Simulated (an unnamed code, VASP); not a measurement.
## Ir in VASP and in the unnamed code

The input INCAR:

```
  PREC = Accurate
  ENCUT = 520
  EDIFF = 1E-6
  ISMEAR = 1
  SIGMA = 0.03
  LREAL = False
  LASPH = True
  NELM = 60
  ALGO = Normal
  ISIF = 2
  LWAVE = False
  LCHARG = False
  GGA = CA
  NBANDS = 10
```

File KPOINTS:

```
Automatic mesh
0
Gamma
  14 14 14
```

Contents of POSCAR:

```
Ir
1.0
    0.0000000000      1.9060927672      1.9060927672
    1.9060927672      0.0000000000      1.9060927672
    1.9060927672      1.9060927672      0.0000000000
Ir
1
Direct
    0.0000000000      0.0000000000      0.0000000000
```

Input for the unnamed code:

```yaml
crystal:
  lattice:
    - [0.0, 1.9060927672, 1.9060927672]
    - [1.9060927672, 0.0, 1.9060927672]
    - [1.9060927672, 1.9060927672, 0.0]
  atoms:
    - { symbol: Ir, position: [0.0, 0.0, 0.0] }
hamiltonian:
  xc: lda
  pseudopotentials:
    kind: paw
    paw:
      Ir: "pseudopotentials/Ir.paw"
basis:
  ecutwfc: 420
  fft_grid_basis: typed
kpoints:
  mp_grid: { grid: [14, 14, 14], shift: [0, 0, 0] }
magnetization:
  spin_polarized: false
scf:
  occupations: { method: cold, width: 0.03 }
  lower_state_search: "off"
output:
  stress: true
  write_density: true
  write_potential: true
  elf: true
  volumetric_format: npy
```

Alike in both runs: task single point; functional LDA; k mesh 14 × 14 × 14; no spin polarisation.

|  | VASP | unnamed code |
| --- | --- | --- |
| version | VASP 6.6.1 | unnamed code |
| potentials or method | VASP PAW LDA potentials, release 64 (Ir), cutoff 520 eV | plane waves (420 eV) with PAW, scalar-relativistic |
| occupations | methfessel-paxton of order 1, width 0.03 eV | cold, width 0.03 eV |
| valence electrons in the cell | 9 | 17 |

```tsv
	VASP	unnamed code	unnamed code less VASP
pressure (GPa)	2.4	-0.2	-2.61
```

LDA's correlation is that of Perdew and Zunger in VASP and of Perdew and Wang (1992) in the unnamed code. VASP's potentials hold 9 valence electrons a cell and the unnamed code's 17, so a difference there can come from the potentials and not from the codes.

Neither program's run includes spin-orbit coupling.

How long it took:

|  | VASP | unnamed code |
| --- | --- | --- |
| wall time | not given | 0.8 s |
| run on | 1 core | 2 threads |
| processor | Intel Xeon 6975P-C | Arm Neoverse V2 |
| launch command | `mpirun -np 1 vasp_std > vasp.out` | `dft run input.yaml --threads 2 --pin off --max-ram 5120MiB --backend cpu --events-out ev --progress --plain --runs-dir out` |

Each run was timed once on a host shared with other jobs, which can slow it. A time includes anything else that the run computed. The unnamed code was a development build.
